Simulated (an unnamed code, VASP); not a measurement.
## One calculation of ZnS, two programs

```
Zn S
1.0
     0.00000    2.53102    2.53102
     2.53102    0.00000    2.53102
     2.53102    2.53102    0.00000
Zn S
1 1
Direct
  0.00000 0.00000 0.00000
  0.50000 0.50000 0.50000
```

Alike in both runs: task single point; functional HSE06; k mesh 6 × 6 × 6; occupations fermi-dirac, width 0.02 eV; no spin polarisation.

```csv
,VASP,unnamed code
version,VASP 6.6.1,unnamed code
potentials or method,"VASP PAW PBE potentials, release 64 (Zn, S)","plane waves, PAW"
plane-wave cutoff (eV),520,420
valence electrons in the cell,18,18
```

|  | VASP | unnamed code | unnamed code less VASP |
| --- | --- | --- | --- |
| gap on the k mesh at the Fermi level (eV) | 0.70 | 0.74 | +0.035 |
| pressure (GPa) | 1.0 | 1.0 | -0.06 |

The functional is the same, so the differences come from potentials, cutoffs and numerics. The unnamed code's warnings: stress exchange threshold loose, stress scf threshold loose.

Cost of the runs:

- unnamed code: 35 s of wall time on 2 threads (processor not recorded), started by `dft run input.yaml --threads 2 --pin off --max-ram 2211MiB --backend cpu --events-out ev --progress --plain --runs-dir out`.

Each time is that of a single run on a shared host, so it is rough. A time includes anything else that the run computed. The unnamed code was a development build.
